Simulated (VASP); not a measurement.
Si: single point with r2SCAN+rVV10

Si:

```xyz
2
Lattice="0.0000 2.7185 2.7185 2.7185 0.0000 2.7185 2.7185 2.7185 0.0000" Properties=species:S:1:pos:R:3 pbc="T T T"
Si    2.7185    2.7185    2.7185
Si    4.0777    4.0777    4.0777
```

* Program: VASP 6.6.1
* Task: single point
* Functional: r2SCAN
* Dispersion: rVV10
* Potentials or basis: VASP PAW PBE potentials, release 64 (Si)
* Cutoff: 550 eV
* k mesh: 6 × 6 × 6
* Occupations: gaussian, width 0.1 eV
* Spin: no spin polarisation
* Dipole correction: no
* Further INCAR settings: ALGO = Normal; EDIFF = 1e-06; NBANDS = 11

| Property | Result |
| --- | --- |
| Pressure | -0.2 GPa |
| Band gap on the k mesh | 0.89 eV (least direct gap 2.75 eV) |

Levels at points of the mesh, in eV from the valence-band top:
```csv
k point,band 1,band 2,band 3,band 4,band 5,band 6,band 7,band 8
"(0.00, 0.00, 0.00)",-12.51,0.00,0.00,0.00,2.75,2.75,2.75,3.94
"(0.50, 0.00, 0.00)",-10.06,-7.27,-1.27,-1.27,1.85,3.57,3.57,8.25
"(0.50, 0.50, 0.00)",-8.15,-8.15,-3.01,-3.01,0.89,0.89,10.85,10.85
```

Wall time 100 s on 1 thread of Intel Xeon 8481C, with other jobs on the host, peak memory 0.27 GiB.

Caveat: the PAW data sets were made with another functional, which shifts forces and pressure a little. r2SCAN opens gaps a little over a GGA but as a rule still falls short of measured ones.
